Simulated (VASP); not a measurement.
Set up this calculation in VASP 6.6.1, as the native input.

- Task: single point
- Functional: LDA
- Potentials or basis: VASP PAW LDA potentials, release 64 (Li_sv, Pd)
- Cutoff: 520 eV
- k mesh: 5 × 5 × 7
- Occupations: fermi-dirac, width 0.08 eV
- Spin: no spin polarisation
- Dipole correction: no
- Further INCAR settings: ALGO = Normal; EDIFF = 1e-06; NBANDS = 15

The structure of Li2Pd lies in POSCAR:

```
Li2Pd
1.0
    4.2220000000      0.0000000000      0.0000000000
   -2.1110000000      3.6563592548      0.0000000000
    0.0000000000      0.0000000000      2.7240000000
Li Pd
2 1
Direct
    0.3898067995      0.6095363843      0.5449886197
    0.7179743709      0.3002287039      0.6357298091
   -0.0070288327      0.0058845421     -0.0117852423
```

One way to write it, as run:

INCAR

```
SYSTEM = Li2Pd
ALGO = Normal
EDIFF = 1E-6
ENCUT = 520
GGA = CA
ISIF = 2
ISMEAR = -1
LASPH = .TRUE.
LCHARG = .TRUE.
LELF = .TRUE.
LREAL = .FALSE.
LVHAR = .TRUE.
LWAVE = .FALSE.
NBANDS = 15
NELM = 60
PREC = Accurate
SIGMA = 0.08
```

KPOINTS

```
k-points
0
G
  5 5 7
  0 0 0
```

Potentials or basis: VASP PAW LDA potentials, release 64 (Li_sv, Pd).

Command:

```sh
$ cat potpaw_LDA.64/Li_sv/POTCAR potpaw_LDA.64/Pd/POTCAR > POTCAR
$ mpirun -np 1 vasp_std > vasp.out
```

It gave:

* Largest force: 1.206 eV/Å
* Band gap on the k mesh: zero (bands 8 and 9 overlap by 1.87 eV)

Caveat: forces of over 1 eV/Å act on the atoms, so gaps and moduli don't describe the material at rest.

It took 17 s on 1 thread of Intel(R) Xeon(R) Platinum 8559C (Emerald Rapids), on a shared host, peak memory 0.17 GiB.
